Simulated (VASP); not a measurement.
Input of a VASP 6.6.1 run:

File INCAR:

```
SYSTEM = K4Au4F15
PREC = Accurate ; ENCUT = 520
EDIFF = 1E-6 ; ISMEAR = 1
SIGMA = 0.15 ; LREAL = Auto
LASPH = .True. ; NELM = 100
ALGO = Normal ; ISIF = 2
LWAVE = .False. ; LCHARG = .True.
LELF = .True. ; LVHAR = .True.
NBANDS = 110
```

KPOINTS

```
Automatic mesh
0
Gamma
  3 3 2
  0 0 0
```

The input POSCAR:

```
K4Au4F15
1.0
   -2.9590812200      2.9590812200      5.6217603200
    2.9590812200     -2.9590812200      5.6217603200
    5.9181624400      5.9181624400    -11.2435206400
F K Au
15 4 4
Direct
    0.8001942271      0.2933870838      0.4460848324
    0.2652631020      0.4437619199      0.2388836931
    0.4682410363      0.9812587222      0.0983541777
    0.9332807460      0.7651802570      0.2402113856
    0.7076653886      0.5237463071      0.2440714520
    0.0399734346      0.2002666015      0.2422555167
    0.4730521768     -0.0335565942      0.3732027504
    0.7790939382      0.2785375526      0.9100765744
    0.2951114256      0.4949751522      0.7426425085
    0.4546579783      0.9507939039      0.5836334394
    0.9489589085      0.8007617259      0.7513356629
    0.8416792333      0.6071604931      0.8302830566
    0.2179510363      0.7067723604      0.5818863600
    0.1773584174      0.3018615900      0.8166810305
    0.5441187155      0.0324146129      0.9092256346
    0.2504781430      0.2441604725      0.0005149402
    0.7390083415      0.7540831221      0.0060789984
    0.2229431672      0.2251021144      0.4826581779
    0.7355991525      0.7171288924      0.4872706738
    0.4831727134     -0.0117033617      0.2448958633
   -0.0135165866      0.4830231806      0.2412051907
    0.4993306686     -0.0081942651      0.7464654012
    0.0627096887      0.5490314193      0.7825570094
```

Potentials or basis: VASP PAW LDA potentials, release 64 (F, K_sv, Au).

Command:

```sh
$ cat potpaw_LDA.64/F/POTCAR potpaw_LDA.64/K_sv/POTCAR potpaw_LDA.64/Au/POTCAR > POTCAR
$ mpirun -np 1 vasp_std > vasp.out
```

Question: Predict the band gap on the k mesh.

Answer: Zero (an odd number of electrons rules out a gap without spin polarisation).

Question: Predict the pressure.

Answer: -0.4 GPa.

Question: Predict the largest force.

Answer: 0.240 eV/Å.

Forces in eV/Å, atoms in the order of the input:
```
F    0.031  0.035  0.042
F   -0.077  0.098  0.128
F   -0.079 -0.071  0.083
F    0.100 -0.074  0.122
F    0.084 -0.079 -0.103
F   -0.087  0.100 -0.099
F    0.082  0.095 -0.116
F    0.100  0.094  0.112
F   -0.091  0.080  0.106
F   -0.080 -0.084  0.116
F    0.070 -0.108  0.101
F    0.048 -0.164 -0.168
F   -0.082 -0.085 -0.113
F   -0.121  0.058 -0.162
F    0.099  0.093 -0.117
K   -0.003  0.003 -0.006
K   -0.002  0.007  0.008
K    0.025  0.029  0.022
K    0.025  0.021  0.027
Au  -0.023 -0.003  0.000
Au   0.003  0.005 -0.003
Au   0.000  0.020  0.006
Au  -0.022 -0.071  0.014
```

Caveat: the k points lie up to 0.38 Å⁻¹ apart, too coarse for converged energies and pressures of a metal; spin-orbit coupling is left out, which moves the levels of the heavy elements; an odd number of electrons without spin polarisation forces a metal; a magnetic or distorted state may lie lower.

Time and hardware: the LDA single point behind this (23 atoms in its input) took 16 min (wall time) on one MPI rank of Intel Xeon 6975P-C (Granite Rapids). The host was shared with other jobs.
